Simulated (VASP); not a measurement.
# AlN (P6_3mc) in VASP: single point with PBE

Aim: the single point of AlN with PBE.

Everything below comes from runs of VASP 6.6.1. Logs are shortened: lines on timing, memory, paths and dates and some standing lists are left out, and cuts for length are marked.

### Step 1. The cell of the first run

Symmetry: P6_3mc, No. 186, hexagonal system. The conventional cell has a = 3.130 Å, b = 3.130 Å, c = 5.017 Å, α = 90.00°, β = 90.00°, γ = 120.00°. Al (site symmetry 3m) has 4 N at 1.90 to 1.91 Å within 2.5 Å. Within 2.5 Å of N (site symmetry 3m) lie 4 Al at 1.90 to 1.91 Å.

### Step 2. Single point, PBE

File INCAR:

```
  PREC = Accurate
  ENCUT = 600
  EDIFF = 1E-6
  ISMEAR = 0
  SIGMA = 0.02
  LREAL = F
  LASPH = T
  NELM = 120
  ALGO = Normal
  ISIF = 2
  LWAVE = F
  LCHARG = F
  GGA = PE
  NBANDS = 16
  GGA_COMPAT = F
```

File KPOINTS:

```
regular mesh
0
Gamma
  9 9 6
```

File POSCAR:

```
AlN
1.0
    3.1297671717      0.0000000000      0.0000000000
   -1.5648835859      2.7104578787      0.0000000000
    0.0000000000      0.0000000000      5.0173087353
Al N
2 2
Direct
    0.3333333333      0.6666666667      0.0002292294
    0.6666666667      0.3333333333      0.5002292294
    0.3333333333      0.6666666667      0.3817707706
    0.6666666667      0.3333333333      0.8817707706
```

Potentials or basis: VASP PAW PBE potentials, release 64 (Al, N).

Command:

```sh
$ cat potpaw_PBE.64/Al/POTCAR potpaw_PBE.64/N/POTCAR > POTCAR
$ mpirun -np 1 vasp_std > vasp.out
```

OUTCAR:

```text
PREC = Accurate
   ENCUT = 600
   EDIFF = 1E-6
   ISMEAR = 0
   LREAL = F
   LASPH = T
   NELM = 120
   ISIF = 2
   GGA = PE

 ion  position               nearest neighbor table
   1  0.333  0.667  0.000-   4 1.90   4 1.90   4 1.90   3 1.91   2 3.09   2 3.09   2 3.09   2 3.09
                             2 3.09   2 3.09
   2  0.667  0.333  0.500-   3 1.90   3 1.90   3 1.90   4 1.91   1 3.09   1 3.09   1 3.09   1 3.09
                             1 3.09   1 3.09
   3  0.333  0.667  0.382-   2 1.90   2 1.90   2 1.90   1 1.91
   4  0.667  0.333  0.882-   1 1.90   1 1.90   1 1.90   2 1.91

  LATTYP: Found a hexagonal cell.
 ALAT       =     3.1297671717
 C/A-ratio  =     1.6030932846

  Lattice vectors:

 A1 = (   3.1297671717,   0.0000000000,   0.0000000000)
 A2 = (  -1.5648835859,   2.7104578787,   0.0000000000)
 A3 = (   0.0000000000,   0.0000000000,   5.0173087353)

Analysis of symmetry for initial positions (statically):
=====================================================================
 Subroutine PRICEL returns:
 Original cell was already a primitive cell.

 Routine SETGRP: Setting up the symmetry group for a
 hexagonal supercell.

 Subroutine GETGRP returns: Found 12 space group operations
 (whereof  6 operations were pure point group operations)
 out of a pool of 24 trial point group operations.

The static configuration has the point symmetry C_3v.
 The point group associated with its full space group is C_6v.

Analysis of symmetry for dynamics (positions and initial velocities):
=====================================================================
 Subroutine PRICEL returns:
 Original cell was already a primitive cell.

 Routine SETGRP: Setting up the symmetry group for a
 hexagonal supercell.

 Subroutine GETGRP returns: Found 12 space group operations
 (whereof  6 operations were pure point group operations)
 out of a pool of 24 trial point group operations.

The dynamic configuration has the point symmetry C_3v.
 The point group associated with its full space group is C_6v.

 Subroutine INISYM returns: Found 12 space group operations
 (whereof  6 operations are pure point group operations),
 and found     1 'primitive' translations

----------------------------------------------------------------------------------------

                                     Primitive cell

  volume of cell :      42.5623

  direct lattice vectors                    reciprocal lattice vectors
     3.129767172  0.000000000  0.000000000     0.319512585  0.184470677  0.000000000
    -1.564883586  2.710457879  0.000000000     0.000000000  0.368941354  0.000000000
     0.000000000  0.000000000  5.017308735     0.000000000  0.000000000  0.199310039

  length of vectors
     3.129767172  3.129767172  5.017308735     0.368941354  0.368941354  0.199310039

  position of ions in fractional coordinates (direct lattice)
     0.333333333  0.666666667  0.000229229
     0.666666667  0.333333333  0.500229229
     0.333333333  0.666666667  0.381770771
     0.666666667  0.333333333  0.881770771

  ion indices of the primitive-cell ions
   primitive index   ion index
                 1           1
                 2           2
                 3           3
                 4           4

----------------------------------------------------------------------------------------

 KPOINTS: regular mesh

Automatic generation of k-mesh.
 Grid dimensions read from file:
 generate k-points for:    9    9    6

 Generating k-lattice:

  Cartesian coordinates                     Fractional coordinates (reciprocal lattice)
     0.035501398  0.020496742  0.000000000     0.111111111  0.000000000  0.000000000
     0.000000000  0.040993484  0.000000000     0.000000000  0.111111111  0.000000000
     0.000000000  0.000000000  0.033218340     0.000000000  0.000000000  0.166666667

  Length of vectors
     0.040993484  0.040993484  0.033218340

  Shift w.r.t. Gamma in fractional coordinates (k-lattice)
     0.000000000  0.000000000  0.000000000

 Subroutine IBZKPT returns following result:
 ===========================================

 Found     48 irreducible k-points:

 Following reciprocal coordinates:
            Coordinates               Weight
  0.000000  0.000000  0.000000      1.000000
  0.111111 -0.000000  0.000000      6.000000
  0.222222 -0.000000  0.000000      6.000000
  0.333333  0.000000  0.000000      6.000000
  0.444444 -0.000000  0.000000      6.000000
  0.111111  0.111111  0.000000      6.000000
[... 16 lines left out ...]
  0.333333  0.222222  0.166667     24.000000
  0.333333  0.333333  0.166667      4.000000
 [... further k-points ...]
   k-points           NKPTS =     48   k-points in BZ     NKDIM =     48   number of bands    NBANDS=     16
   number of dos      NEDOS =    301   number of ions     NIONS =      4
   total plane-waves  NPLWV =  31360
   dimension x,y,z NGX =    28 NGY =   28 NGZ =   40
   dimension x,y,z NGXF=    56 NGYF=   56 NGZF=   80
   ions per type =               2   2
   NGX,Y,Z   is equivalent  to a cutoff of  14.87, 14.87, 13.25 a.u.
   NGXF,Y,Z  is equivalent  to a cutoff of  29.75, 29.75, 26.51 a.u.
 SYSTEM =  unknown system
   PREC   = accura    normal or accurate (medium, high low for compatibility)
   ISTART =      0    job   : 0-new  1-cont  2-samecut
   ICHARG =      2    charge: 1-file 2-atom 10-const
   ISPIN  =      1    spin polarized calculation?
   LNONCOLLINEAR =      F non collinear calculations
   LSORBIT =      F    spin-orbit coupling
   LASPH  =      T    aspherical Exc in radial PAW
   ENCUT  =  600.0 eV  44.10 Ry    6.64 a.u.   6.25  6.25 10.02*2*pi/ulx,y,z
   NELM   =    120;   NELMIN=  2; NELMDL= -5     # of ELM steps
   EDIFF  = 0.1E-05   stopping-criterion for ELM
   LREAL  =      F    real-space projection
   EDIFFG = 0.1E-04   stopping-criterion for IOM
   NSW    =      0    number of steps for IOM
   IBRION =     -1    ionic relax: 0-MD 1-quasi-New 2-CG
   NFREE  =      0    steps in history (QN), initial steepest desc. (CG)
   ISIF   =      2    stress and relaxation
   ISYM   =      2    0-nonsym 1-usesym 2-fastsym
   POTIM  = 0.5000    time-step for ionic-motion
   TEBEG  =    0.0;   TEEND  =   0.0 temperature during run
   PSTRESS=    0.0 pullay stress
   NELECT =      16.0000    total number of electrons
   NUPDOWN=      -1.0000    fix difference up-down
   EMIN   =  10.00;   EMAX   =-10.00  energy-range for DOS
   EFERMI =   0.00;   METHOD = LEGACY
   ISMEAR =     0;   SIGMA  =   0.02  broadening in eV -4-tet -1-fermi 0-gaus
   EFERMI_NEDOS =   21; number of points for ismear=-14 and -15
   IALGO  =     38    algorithm
   IMIX   =      4    mixing-type and parameters
     AMIX     =   0.40;   BMIX     =  1.00
     AMIX_MAG =   1.60;   BMIX_MAG =  1.00
  volume/ion in A,a.u.               =      10.64        71.81
  Fermi-wavevector in a.u.,A,eV,Ry     =   1.181516  2.232742 18.993466  1.395980
  Thomas-Fermi vector in A             =   2.317788
   LORBIT       =      0    0 simple, 1 ext, 2 COOP (PROOUT), +10 PAW based schemes
   GGA     = PE    functional components
   LHFCALC =     F    Hartree Fock is set to
   AEXX    =    0.0000 exact exchange contribution
   IVDW    =     0    specifies the selected vdW correction
   LEPSILON=     F    determine dielectric tensor
   LRPA    =     F    only Hartree local field effects (RPA)
 non-spin polarized calculation
 Gauss-broadening in eV      SIGMA  =   0.02
  energy-cutoff  :      600.00
  volume of cell :       42.56
 maximum number of plane-waves:      1448
 NGX is ok and might be reduce to    28

 number of electron      15.9999999 magnetization

 Free energy of the ion-electron system (eV)
  ---------------------------------------------------
  ext. energy  EPLUGINS =         0.00000000
  ---------------------------------------------------
  free energy    TOTEN  =       -29.78356379 eV

  energy without entropy =      -29.78356379  energy(sigma->0) =      -29.78356379

 E-fermi :   6.1374     XC(G=0): -10.8289

 val. band max:        5.9682372340   @ k =   0.0000   0.0000   0.0000
 cond. band min:      10.0153520391   @ k =   0.0000   0.0000   0.0000
 fundamental gap:      4.0471148050
 Fermi energy:         6.1373773855

 k-point     1 :       0.0000    0.0000    0.0000
  band No.  band energies     occupation
      1      -9.1025      2.00000
      2      -7.0187      2.00000
      3       0.0605      2.00000
      4       5.1225      2.00000
      5       5.1225      2.00000
      6       5.7653      2.00000
[... 8 lines left out ...]
     15      18.9377      0.00000
     16      18.9377      0.00000

 k-point     2 :       0.1111   -0.0000    0.0000
  band No.  band energies     occupation
      1      -8.9492      2.00000
      2      -6.9328      2.00000
      3       0.2445      2.00000
      4       4.4256      2.00000
      5       4.9288      2.00000
      6       5.0849      2.00000
[... 8 lines left out ...]
     15      18.8089      0.00000
     16      18.9738      0.00000

 k-point     3 :       0.2222   -0.0000    0.0000
  band No.  band energies     occupation
      1      -8.5146      2.00000
      2      -6.7179      2.00000
      3       0.7787      2.00000
      4       2.9433      2.00000
      5       3.8388      2.00000
      6       4.5290      2.00000
[... 8 lines left out ...]
     15      17.9749      0.00000
     16      18.7833      0.00000

 k-point     4 :       0.3333    0.0000    0.0000
  band No.  band energies     occupation
      1      -7.8901      2.00000
      2      -6.5102      2.00000
      3       1.5113      2.00000
      4       1.6183      2.00000
      5       2.6762      2.00000
      6       4.1561      2.00000
[... 8 lines left out ...]
     15      17.8693      0.00000
     16      20.1886      0.00000

 k-point     5 :       0.4444   -0.0000    0.0000
  band No.  band energies     occupation
      1      -7.3015      2.00000
      2      -6.4876      2.00000
      3       0.7012      2.00000
      4       1.9422      2.00000
      5       2.4823      2.00000
      6       3.9415      2.00000
[... 8 lines left out ...]
     15      18.5302      0.00000
     16      20.9158      0.00000

 k-point     6 :       0.1111    0.1111    0.0000
  band No.  band energies     occupation
      1      -8.6548      2.00000
      2      -6.7818      2.00000
      3       0.6041      2.00000
      4       3.6035      2.00000
      5       3.8167      2.00000
      6       4.8518      2.00000
[... 8 lines left out ...]
     15      18.2645      0.00000
     16      19.0033      0.00000
[... 267 lines left out ...]
 k-point    21 :       0.4444    0.1111    0.1667
  band No.  band energies     occupation
      1      -7.0692      2.00000
      2      -6.5391      2.00000
      3       0.5814      2.00000
      4       1.5810      2.00000
      5       2.9843      2.00000
      6       3.6917      2.00000
[... 8 lines left out ...]
     15      18.5338      0.00000
     16      20.7572      0.00000

 k-point    22 :       0.2222    0.2222    0.1667
  band No.  band energies     occupation
      1      -7.4940      2.00000
      2      -6.5225      2.00000
      3       1.4331      2.00000
      4       1.6720      2.00000
      5       2.9249      2.00000
      6       3.3430      2.00000
[... 8 lines left out ...]
     15      18.0302      0.00000
     16      20.7379      0.00000

 k-point    23 :       0.3333    0.2222    0.1667
  band No.  band energies     occupation
      1      -6.9906      2.00000
      2      -6.5123      2.00000
      3       1.0431      2.00000
      4       1.7014      2.00000
      5       2.5136      2.00000
      6       3.5136      2.00000
[... 8 lines left out ...]
     15      18.6021      0.00000
     16      20.5582      0.00000

 k-point    24 :       0.3333    0.3333    0.1667
  band No.  band energies     occupation
      1      -6.6601      2.00000
      2      -6.6601      2.00000
      3       1.3531      2.00000
      4       1.8356      2.00000
      5       1.8356      2.00000
      6       3.3252      2.00000
[... 8 lines left out ...]
     15      18.9206      0.00000
     16      20.8055      0.00000

 [... further k-points ...]

------------------------ aborting loop because EDIFF is reached ----------------------------------------

  FORCE on cell =-STRESS in cart. coord.  units (eV):
  Direction    XX          YY          ZZ          XY          YZ          ZX
  --------------------------------------------------------------------------------------
  -------------------------------------------------------------------------------------
  Total       -0.0820793     -0.0820793     -0.0689609      0.0000000      0.0000000      0.0000000
  in kB       -3.0897178     -3.0897178     -2.5958994      0.0000000      0.0000000      0.0000000
  external PRESSURE =      -2.9251117 kB  Pullay stress =       0.0000000 kB

 VOLUME and BASIS-vectors are now :
 -----------------------------------------------------------------------------
  energy-cutoff  :      600.00
  volume of cell :       42.56
      direct lattice vectors                 reciprocal lattice vectors
     3.129767172  0.000000000  0.000000000     0.319512585  0.184470677  0.000000000
    -1.564883586  2.710457879  0.000000000     0.000000000  0.368941354  0.000000000
     0.000000000  0.000000000  5.017308735     0.000000000  0.000000000  0.199310039

 POSITION                                       TOTAL-FORCE (eV/Angst)
 -----------------------------------------------------------------------------------
     -0.00000      1.80697      0.00115        -0.000000     -0.000000      0.000616
      1.56488      0.90349      2.50980        -0.000000      0.000000      0.000616
     -0.00000      1.80697      1.91546         0.000000      0.000000     -0.000616
      1.56488      0.90349      4.42412        -0.000000     -0.000000     -0.000616
 -----------------------------------------------------------------------------------
    total drift:                               -0.000000      0.000000      0.000599

  FREE ENERGIE OF THE ION-ELECTRON SYSTEM (eV)
  ---------------------------------------------------
  free  energy   TOTEN  =       -29.7835637874 eV

  energy  without entropy=      -29.7835637874  energy(sigma->0) =      -29.78356379
```

Wall time 28 s (1 thread of Intel Xeon (Emerald Rapids), shared host); peak memory 0.19 GiB.

Results:

* Free energy: -29.7836 eV
* Pressure: -0.3 GPa
* Band gap on the k mesh: 4.05 eV

Levels at points of the mesh, in eV from the valence-band top:
| k point | band 5 | band 6 | band 7 | band 8 | band 9 | band 10 | band 11 | band 12 |
| --- | --- | --- | --- | --- | --- | --- | --- | --- |
| (0.00, 0.00, 0.00) | -0.85 | -0.20 | -0.20 | 0.00 | 4.05 | 6.51 | 10.46 | 11.03 |
| (0.00, 0.00, 0.50) | -0.53 | -0.53 | -0.53 | -0.53 | 6.31 | 6.31 | 10.17 | 10.17 |

A k mesh can miss the band edges.
